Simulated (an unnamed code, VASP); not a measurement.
Te in VASP and in the unnamed code

```xyz
1
Lattice="0.0000 2.4171 2.4171 2.4171 0.0000 2.4171 2.4171 2.4171 0.0000" Properties=species:S:1:pos:R:3 pbc="T T T"
Te    0.0000    0.0000    0.0000
```

Alike in both runs: functional PBE; k mesh 14 × 14 × 14; occupations fermi-dirac, width 0.05 eV; no spin polarisation.

The unnamed code relaxed the structure, and its values are those at the end. VASP's run is a single point on that final structure, the one shown.

|  | VASP | unnamed code |
| --- | --- | --- |
| version | VASP 6.6.1 | unnamed code |
| potentials or method | VASP PAW PBE potentials, release 64 (Te) | PAW with the unnamed code's default frozen-core files, scalar-relativistic |
| plane-wave cutoff (eV) | 520 | 420 |
| valence electrons in the cell | 6 | 16 |

```tsv
	VASP	unnamed code	unnamed code less VASP
pressure (GPa)	-0.1	0.0	+0.10
```

The functional is the same, so the differences come from potentials, cutoffs and numerics. VASP's potentials hold 6 valence electrons a cell and the unnamed code's 16, so a difference there can come from the potentials and not from the codes.

Spin-orbit coupling is off throughout.
